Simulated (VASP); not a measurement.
# BeZn2Te3 (P3m1) in VASP: notebook

The runs below take BeZn2Te3 through relaxation of shape and atoms at fixed volume, relaxation of cell and atoms, with PBE.

All numbers are computed with VASP 6.6.1; they aren't measurements. Logs are shortened: lines on timing, memory, paths and dates and some standing lists are left out, and cuts for length are marked.

## 1. The cell of the first run

Symmetry: P3m1, No. 156, trigonal system. The conventional cell has a = 4.208 Å, b = 4.208 Å, c = 10.328 Å, α = 90.00°, β = 90.00°, γ = 120.00°. Within 3.2 Å of Be (site symmetry 3m) lie 4 Te at 2.42 to 2.54 Å. Within 3.4 Å of Zn (site symmetry 3m) lie 4 Te at 2.61 to 2.63 Å. Zn (site symmetry 3m) has 4 Te at 2.61 to 2.64 Å within 3.4 Å. Te (site symmetry 3m) has 1 Be at 2.42 Å and 3 Zn at 2.61 Å within 3.2 Å. Te (site symmetry 3m) has 3 Be at 2.54 Å and 1 Zn at 2.64 Å within 3.3 Å. Te (site symmetry 3m) has 4 Zn at 2.61 to 2.63 Å within 3.4 Å.

## 2. Relaxation of shape and atoms at fixed volume, PBE (26.40 Å³/atom)

INCAR reads:

```
SYSTEM = BeZn2Te3
PREC     = Accurate       ! precision mode
ENCUT    = 600            ! plane-wave cutoff, eV
EDIFF    = 1E-7           ! SCF threshold, eV
ISMEAR   = 0              ! smearing method
SIGMA    = 0.02           ! smearing width, eV
LREAL    = .FALSE.        ! projectors in reciprocal space
LASPH    = .TRUE.         ! aspherical terms in the spheres
NELM     = 120            ! most SCF steps
ALGO     = Normal         ! electronic algorithm
ISIF     = 4              ! what is computed and relaxed
LWAVE    = .FALSE.        ! write WAVECAR
LCHARG   = .FALSE.        ! write CHGCAR
GGA      = PE             ! functional
IBRION   = 2              ! ionic algorithm
NSW      = 50             ! ionic steps
EDIFFG   = -0.01          ! ionic threshold
GGA_COMPAT= .FALSE.      
NELMIN   = 4
```

KPOINTS reads:

```
Automatic mesh
0
G
  6 6 4
  0 0 0
```

POSCAR reads:

```
BeZn2Te3
1.0
    4.2078974225      0.0000000000      0.0000000000
   -2.1039487112      3.6441460644      0.0000000000
    0.0000000000      0.0000000000     10.3281796431
Be Zn Te
1 2 3
Direct
    0.3333333333      0.6666666667      0.6672010720
    0.0000000000      0.0000000000      0.9940984091
    0.6666666667      0.3333333333      0.3413072695
    0.3333333333      0.6666666667      0.9017256106
    0.6666666667      0.3333333333      0.5970020000
    0.0000000000      0.0000000000      0.2486656388
```

Potentials or basis: VASP PAW PBE potentials, release 64 (Be, Zn, Te).

The run is started by

```
> cat potpaw_PBE.64/Be/POTCAR potpaw_PBE.64/Zn/POTCAR potpaw_PBE.64/Te/POTCAR > POTCAR
> mpirun -np 1 vasp_std > vasp.out
```

OUTCAR:

```text
SYSTEM = BeZn2Te3
   PREC = Accurate
   ENCUT = 600
   EDIFF = 1E-7
   ISMEAR = 0
   LREAL = .FALSE.
   LASPH = .TRUE.
   NELM = 120
   ISIF = 4
   GGA = PE
   IBRION = 2
   NSW = 50
   EDIFFG = -0.01
   NELMIN = 4

 ion  position               nearest neighbor table
   1  0.333  0.667  0.667-   4 2.42   5 2.54   5 2.54   5 2.54
   2  0.000  0.000  0.994-   4 2.61   4 2.61   4 2.61   6 2.63
   3  0.667  0.333  0.341-   6 2.61   6 2.61   6 2.61   5 2.64
   4  0.333  0.667  0.902-   1 2.42   2 2.61   2 2.61   2 2.61
   5  0.667  0.333  0.597-   1 2.54   1 2.54   1 2.54   3 2.64
   6  0.000  0.000  0.249-   3 2.61   3 2.61   3 2.61   2 2.63

  LATTYP: Found a hexagonal cell.
 ALAT       =     4.2078974225
 C/A-ratio  =     2.4544751466

  Lattice vectors:

 A1 = (   4.2078974225,   0.0000000000,   0.0000000000)
 A2 = (  -2.1039487112,   3.6441460644,   0.0000000000)
 A3 = (   0.0000000000,   0.0000000000,  10.3281796431)

Analysis of symmetry for initial positions (statically):
=====================================================================
 Subroutine PRICEL returns:
 Original cell was already a primitive cell.

 Routine SETGRP: Setting up the symmetry group for a
 hexagonal supercell.

 Subroutine GETGRP returns: Found  6 space group operations
 (whereof  6 operations were pure point group operations)
 out of a pool of 24 trial point group operations.

The static configuration has the point symmetry C_3v.

Analysis of symmetry for dynamics (positions and initial velocities):
=====================================================================
 Subroutine PRICEL returns:
 Original cell was already a primitive cell.

 Routine SETGRP: Setting up the symmetry group for a
 hexagonal supercell.

 Subroutine GETGRP returns: Found  6 space group operations
 (whereof  6 operations were pure point group operations)
 out of a pool of 24 trial point group operations.

The dynamic configuration has the point symmetry C_3v.

 Subroutine INISYM returns: Found  6 space group operations
 (whereof  6 operations are pure point group operations),
 and found     1 'primitive' translations

----------------------------------------------------------------------------------------

                                     Primitive cell

  volume of cell :     158.3743

  direct lattice vectors                    reciprocal lattice vectors
     4.207897423  0.000000000  0.000000000     0.237648379  0.137206355  0.000000000
    -2.103948711  3.644146064  0.000000000     0.000000000  0.274412711  0.000000000
     0.000000000  0.000000000 10.328179643     0.000000000  0.000000000  0.096822483

  length of vectors
     4.207897423  4.207897422 10.328179643     0.274412711  0.274412711  0.096822483

  position of ions in fractional coordinates (direct lattice)
     0.333333333  0.666666667  0.667201072
     0.000000000  0.000000000  0.994098409
     0.666666667  0.333333333  0.341307269
     0.333333333  0.666666667  0.901725611
     0.666666667  0.333333333  0.597002000
     0.000000000  0.000000000  0.248665639

  ion indices of the primitive-cell ions
   primitive index   ion index
                 1           1
                 2           2
                 3           3
                 4           4
                 5           5
                 6           6

----------------------------------------------------------------------------------------

 KPOINTS: Automatic mesh

Automatic generation of k-mesh.
 Grid dimensions read from file:
 generate k-points for:    6    6    4

 Generating k-lattice:

  Cartesian coordinates                     Fractional coordinates (reciprocal lattice)
     0.039608063  0.022867726  0.000000000     0.166666667  0.000000000  0.000000000
     0.000000000  0.045735452  0.000000000     0.000000000  0.166666667  0.000000000
     0.000000000  0.000000000  0.024205621     0.000000000  0.000000000  0.250000000

  Length of vectors
     0.045735452  0.045735452  0.024205621

  Shift w.r.t. Gamma in fractional coordinates (k-lattice)
     0.000000000  0.000000000  0.000000000

 Subroutine IBZKPT returns following result:
 ===========================================

 Found     24 irreducible k-points:

 Following reciprocal coordinates:
            Coordinates               Weight
  0.000000  0.000000  0.000000      1.000000
  0.166667  0.000000  0.000000      6.000000
  0.333333 -0.000000  0.000000      6.000000
  0.500000  0.000000  0.000000      3.000000
  0.166667  0.166667  0.000000      6.000000
  0.333333  0.166667  0.000000     12.000000
[... 16 lines left out ...]
  0.333333  0.166667  0.500000     12.000000
  0.333333  0.333333  0.500000      2.000000
   k-points           NKPTS =     24   k-points in BZ     NKDIM =     24   number of bands    NBANDS=     26
   number of dos      NEDOS =    301   number of ions     NIONS =      6
   total plane-waves  NPLWV = 108864
   dimension x,y,z NGX =    36 NGY =   36 NGZ =   84
   dimension x,y,z NGXF=    72 NGYF=   72 NGZF=  168
   ions per type =               1   2   3
   NGX,Y,Z   is equivalent  to a cutoff of  14.22, 14.22, 13.52 a.u.
   NGXF,Y,Z  is equivalent  to a cutoff of  28.45, 28.45, 27.04 a.u.
 SYSTEM =  BeZn2Te3
   PREC   = accura    normal or accurate (medium, high low for compatibility)
   ISTART =      0    job   : 0-new  1-cont  2-samecut
   ICHARG =      2    charge: 1-file 2-atom 10-const
   ISPIN  =      1    spin polarized calculation?
   LNONCOLLINEAR =      F non collinear calculations
   LSORBIT =      F    spin-orbit coupling
   LASPH  =      T    aspherical Exc in radial PAW
   ENCUT  =  600.0 eV  44.10 Ry    6.64 a.u.   8.40  8.40 20.63*2*pi/ulx,y,z
   NELM   =    120;   NELMIN=  4; NELMDL= -5     # of ELM steps
   EDIFF  = 0.1E-06   stopping-criterion for ELM
   LREAL  =      F    real-space projection
   EDIFFG = -.1E-01   stopping-criterion for IOM
   NSW    =     50    number of steps for IOM
   IBRION =      2    ionic relax: 0-MD 1-quasi-New 2-CG
   NFREE  =      1    steps in history (QN), initial steepest desc. (CG)
   ISIF   =      4    stress and relaxation
   ISYM   =      2    0-nonsym 1-usesym 2-fastsym
   POTIM  = 0.5000    time-step for ionic-motion
   TEBEG  =    0.0;   TEEND  =   0.0 temperature during run
   PSTRESS=    0.0 pullay stress
   NELECT =      44.0000    total number of electrons
   NUPDOWN=      -1.0000    fix difference up-down
   EMIN   =  10.00;   EMAX   =-10.00  energy-range for DOS
   EFERMI =   0.00;   METHOD = LEGACY
   ISMEAR =     0;   SIGMA  =   0.02  broadening in eV -4-tet -1-fermi 0-gaus
   EFERMI_NEDOS =   21; number of points for ismear=-14 and -15
   IALGO  =     38    algorithm
   IMIX   =      4    mixing-type and parameters
     AMIX     =   0.40;   BMIX     =  1.00
     AMIX_MAG =   1.60;   BMIX_MAG =  1.00
  volume/ion in A,a.u.               =      26.40       178.13
  Fermi-wavevector in a.u.,A,eV,Ry     =   1.068228  2.018659 15.525773  1.141112
  Thomas-Fermi vector in A             =   2.203870
   LORBIT       =      0    0 simple, 1 ext, 2 COOP (PROOUT), +10 PAW based schemes
   GGA     = PE    functional components
   LHFCALC =     F    Hartree Fock is set to
   AEXX    =    0.0000 exact exchange contribution
   IVDW    =     0    specifies the selected vdW correction
   LEPSILON=     F    determine dielectric tensor
   LRPA    =     F    only Hartree local field effects (RPA)
 conjugate gradient relaxation of ions
 non-spin polarized calculation
 Gauss-broadening in eV      SIGMA  =   0.02
  energy-cutoff  :      600.00
  volume of cell :      158.37
 maximum number of plane-waves:      5334
 NGX is ok and might be reduce to    36

--------------------------------------- Ionic step        1  -------------------------------------------

 number of electron      43.9999987 magnetization

 Free energy of the ion-electron system (eV)
  ---------------------------------------------------
  ext. energy  EPLUGINS =         0.00000000
  ---------------------------------------------------
  free energy    TOTEN  =       -17.78514147 eV

  energy without entropy =      -17.78514147  energy(sigma->0) =      -17.78514147

------------------------ aborting loop because EDIFF is reached ----------------------------------------

  FORCE on cell =-STRESS in cart. coord.  units (eV):
  Direction    XX          YY          ZZ          XY          YZ          ZX
  --------------------------------------------------------------------------------------
  -------------------------------------------------------------------------------------
  Total        1.6019681      1.6019681      1.6863985      0.0000000     -0.0000000      0.0000000
  in kB       16.2061456     16.2061456     17.0602774      0.0000000     -0.0000000      0.0000000
  external PRESSURE =      16.4908562 kB  Pullay stress =       0.0000000 kB

 VOLUME and BASIS-vectors are now :
 -----------------------------------------------------------------------------
  energy-cutoff  :      600.00
  volume of cell :      158.37
      direct lattice vectors                 reciprocal lattice vectors
     4.207897423  0.000000000  0.000000000     0.237648379  0.137206355  0.000000000
    -2.103948711  3.644146064  0.000000000     0.000000000  0.274412711  0.000000000
     0.000000000  0.000000000 10.328179643     0.000000000  0.000000000  0.096822483
[... 201 lines left out ...]
 POSITION                                       TOTAL-FORCE (eV/Angst)
 -----------------------------------------------------------------------------------
     -0.00000      2.42874      6.88857        -0.000000      0.000000     -0.001569
      0.00000     -0.00000     10.27632        -0.000000      0.000000     -0.009247
      2.10335      1.21437      3.53173         0.000000     -0.000000      0.001709
     -0.00000      2.42874      9.31619        -0.000000      0.000000     -0.004883
      2.10335      1.21437      6.17229        -0.000000      0.000000     -0.001847
      0.00000     -0.00000      2.56777         0.000000     -0.000000      0.015836
 -----------------------------------------------------------------------------------
    total drift:                               -0.000000     -0.000000     -0.000829

  FREE ENERGIE OF THE ION-ELECTRON SYSTEM (eV)
  ---------------------------------------------------
  free  energy   TOTEN  =       -17.7854699100 eV

  energy  without entropy=      -17.7854699100  energy(sigma->0) =      -17.78546991

--------------------------------------- Ionic step        7  -------------------------------------------

 number of electron      43.9999986 magnetization

 Free energy of the ion-electron system (eV)
  ---------------------------------------------------
  ext. energy  EPLUGINS =         0.00000000
  ---------------------------------------------------
  free energy    TOTEN  =       -17.78549167 eV

  energy without entropy =      -17.78549167  energy(sigma->0) =      -17.78549167

 E-fermi :   3.9887     XC(G=0):  -8.9839

 val. band max:        3.8574992883   @ k =   0.0000   0.0000   0.0000
 cond. band min:       5.5983815874   @ k =   0.0000   0.0000   0.0000
 fundamental gap:      1.7408822991
 Fermi energy:         3.9886881111

 k-point     1 :       0.0000    0.0000    0.0000
  band No.  band energies     occupation
      1      -8.1974      2.00000
      2      -7.5656      2.00000
      3      -7.3701      2.00000
      4      -3.1628      2.00000
      5      -3.1628      2.00000
      6      -3.1400      2.00000
[... 18 lines left out ...]
     25       6.2527      0.00000
     26       7.5315      0.00000
[... 687 lines left out ...]
 POSITION                                       TOTAL-FORCE (eV/Angst)
 -----------------------------------------------------------------------------------
     -0.00000      2.42844      6.88964         0.000000     -0.000000      0.000061
      4.20618      0.00000     10.27868        -0.000000      0.000000     -0.004092
      2.10309      1.21422      3.53366        -0.000000      0.000000     -0.001146
     -0.00000      2.42844      9.31732         0.000000     -0.000000      0.000604
      2.10309      1.21422      6.17369        -0.000000      0.000000     -0.000830
     -2.10309      3.64266      2.56938         0.000000     -0.000000      0.005403
 -----------------------------------------------------------------------------------
    total drift:                               -0.000000     -0.000000     -0.000832

  FREE ENERGIE OF THE ION-ELECTRON SYSTEM (eV)
  ---------------------------------------------------
  free  energy   TOTEN  =       -17.7854916717 eV

  energy  without entropy=      -17.7854916717  energy(sigma->0) =      -17.78549167

 reached required accuracy - stopping structural energy minimisation
```

Wall time 7.6 min (1 thread of Oxide Virtual Turin-like, shared host); peak memory 0.38 GiB.

What came out:

```yaml
Free_energy: -17.7855 eV
Energy_gained_by_relaxing: 0.1 meV/atom
Ionic_steps: 7
Pressure_after_relaxing: 1.6 GPa
Largest_force_after_relaxing: 0.005 eV/Å
Band_gap_on_the_k_mesh: 1.74 eV
```

Forces on the atoms (eV/Å):
```
Be   0.000  0.000  0.000
Zn   0.000  0.000 -0.004
Zn   0.000  0.000 -0.001
Te   0.000  0.000  0.001
Te   0.000  0.000 -0.001
Te   0.000  0.000  0.005
```

Step by step:
```csv
step,energy change (eV),largest force (eV/Å),pressure (GPa),volume (Å³)
1,0.0000,0.0528,1.65,158.37
2,-0.0002,0.0266,1.64,158.37
3,-0.0003,0.0252,1.63,158.37
4,-0.0003,0.0234,1.63,158.37
5,-0.0003,0.0122,1.63,158.37
6,-0.0003,0.0158,1.62,158.37
7,-0.0004,0.0054,1.62,158.37
```

Final structure:
```xyz
6
Lattice="4.2062 0.0000 0.0000 -2.1031 3.6427 0.0000 0.0000 0.0000 10.3366" Properties=species:S:1:pos:R:3 pbc="T T T"
Be    0.0000    2.4284    6.8896
Zn    4.2062    0.0000   10.2787
Zn    2.1031    1.2142    3.5337
Te    0.0000    2.4284    9.3173
Te    2.1031    1.2142    6.1737
Te   -2.1031    3.6427    2.5694
```

Levels at points of the mesh, in eV from the valence-band top:
```tsv
k point	band 18	band 19	band 20	band 21	band 22	band 23	band 24	band 25	band 26
(0.00, 0.00, 0.00)	-0.61	-0.61	-0.19	0.00	0.00	1.74	2.24	2.40	3.67
(0.50, 0.00, 0.00)	-2.50	-2.22	-2.19	-1.51	-1.29	2.02	2.23	2.95	3.04
(0.00, 0.00, 0.50)	-1.31	-0.41	-0.41	-0.19	-0.19	2.08	2.52	2.67	3.79
(0.50, 0.00, 0.50)	-2.90	-2.45	-1.88	-1.11	-0.97	1.92	2.24	2.73	3.53
```

Caveat: spin-orbit coupling is left out, which moves the levels of the heavy elements.

## 3. Relaxation of cell and atoms, PBE

This run uses another cell than the first one, of 27.21 Å³/atom.

INCAR, as its differences from that of step 2:

```diff
@@ -10,3 +10,3 @@
 ALGO     = Normal         ! electronic algorithm
-ISIF     = 4              ! what is computed and relaxed
+ISIF     = 3              ! what is computed and relaxed
 LWAVE    = .FALSE.        ! write WAVECAR
@@ -15,3 +15,3 @@
 IBRION   = 2              ! ionic algorithm
-NSW      = 50             ! ionic steps
+NSW      = 100            ! ionic steps
 EDIFFG   = -0.01          ! ionic threshold
```

KPOINTS reads:

```
regular mesh
0
G
  6 6 4
  0 0 0
```

POSCAR reads:

```
BeZn2Te3
1.0
    4.2534123311      0.0000000000      0.0000000000
   -2.1267061655      3.6835631315      0.0000000000
    0.0000000000      0.0000000000     10.4194378523
Be Zn Te
1 2 3
Direct
    0.3333333333      0.6666666667      0.6669485608
    0.0000000000      0.0000000000      0.9940457743
    0.6666666667      0.3333333333      0.3411154659
    0.3333333333      0.6666666667      0.9017839285
    0.6666666667      0.3333333333      0.5972710751
    0.0000000000      0.0000000000      0.2488351954
```

Potentials or basis: VASP PAW PBE potentials, release 64 (Be, Zn, Te).

The run is started by

```
> cat potpaw_PBE.64/Be/POTCAR potpaw_PBE.64/Zn/POTCAR potpaw_PBE.64/Te/POTCAR > POTCAR
> mpirun -np 1 vasp_std > vasp.out
```

Run time: 12 min. Hardware: 1 thread of Oxide Virtual Turin-like, shared host; peak memory 0.38 GiB.

It converged, with:

```
Free energy                           : -17.8114 eV
Relaxed volume                        : 27.27 Å³/atom
Relaxed cell                          : a = 4.254 Å, b = 4.254 Å, c = 10.438 Å, α = 90.00°, β = 90.00°, γ = 120.00°
Space group after relaxing (to 0.1 Å) : P3m1 (No. 156)
Energy gained by relaxing             : 0.0 meV/atom
Ionic steps                           : 5
Pressure after relaxing               : 0.0 GPa
Largest force after relaxing          : 0.008 eV/Å
Band gap on the k mesh                : 1.60 eV
```

Forces on the atoms (eV/Å):
```
Be   0.000  0.000  0.008
Zn   0.000  0.000  0.005
Zn   0.000  0.000  0.005
Te   0.000  0.000 -0.004
Te   0.000  0.000 -0.007
Te   0.000  0.000 -0.007
```

The path:
```tsv
step	energy change (eV)	largest force (eV/Å)	pressure (GPa)	volume (Å³)
1	0.0000	0.0202	0.09	163.25
2	-0.0002	0.0160	-0.01	163.61
3	-0.0002	0.0156	-0.03	163.64
4	-0.0002	0.0158	-0.02	163.63
5	-0.0002	0.0076	-0.01	163.59
```

Final structure:
```yaml
crystal:
  lattice:
    - [4.25419, 0.00000, 0.00000]
    - [-2.12709, 3.68423, 0.00000]
    - [0.00000, 0.00000, 10.43750]
  atoms:
    - { symbol: Be, position: [0.33333, 0.66667, 0.66705] }
    - { symbol: Zn, position: [0.00000, 0.00000, 0.99404] }
    - { symbol: Zn, position: [0.66667, 0.33333, 0.34124] }
    - { symbol: Te, position: [0.33333, 0.66667, 0.90181] }
    - { symbol: Te, position: [0.66667, 0.33333, 0.59708] }
    - { symbol: Te, position: [0.00000, 0.00000, 0.24879] }
```

Levels at points of the mesh, in eV from the valence-band top:
| k point | band 18 | band 19 | band 20 | band 21 | band 22 | band 23 | band 24 | band 25 | band 26 |
| --- | --- | --- | --- | --- | --- | --- | --- | --- | --- |
| (0.00, 0.00, 0.00) | -0.58 | -0.58 | -0.16 | 0.00 | 0.00 | 1.60 | 2.18 | 2.32 | 3.72 |
| (0.50, 0.00, 0.00) | -2.37 | -2.10 | -2.08 | -1.43 | -1.22 | 2.11 | 2.28 | 2.90 | 3.05 |
| (0.00, 0.00, 0.50) | -1.22 | -0.38 | -0.38 | -0.19 | -0.19 | 2.02 | 2.41 | 2.57 | 3.83 |
| (0.50, 0.00, 0.50) | -2.75 | -2.31 | -1.79 | -1.03 | -0.92 | 1.89 | 2.31 | 2.76 | 3.57 |

Caveat: spin-orbit coupling is left out, which moves the levels of the heavy elements. A k mesh can miss the band edges.

(Part 1 of 2 ends here.)
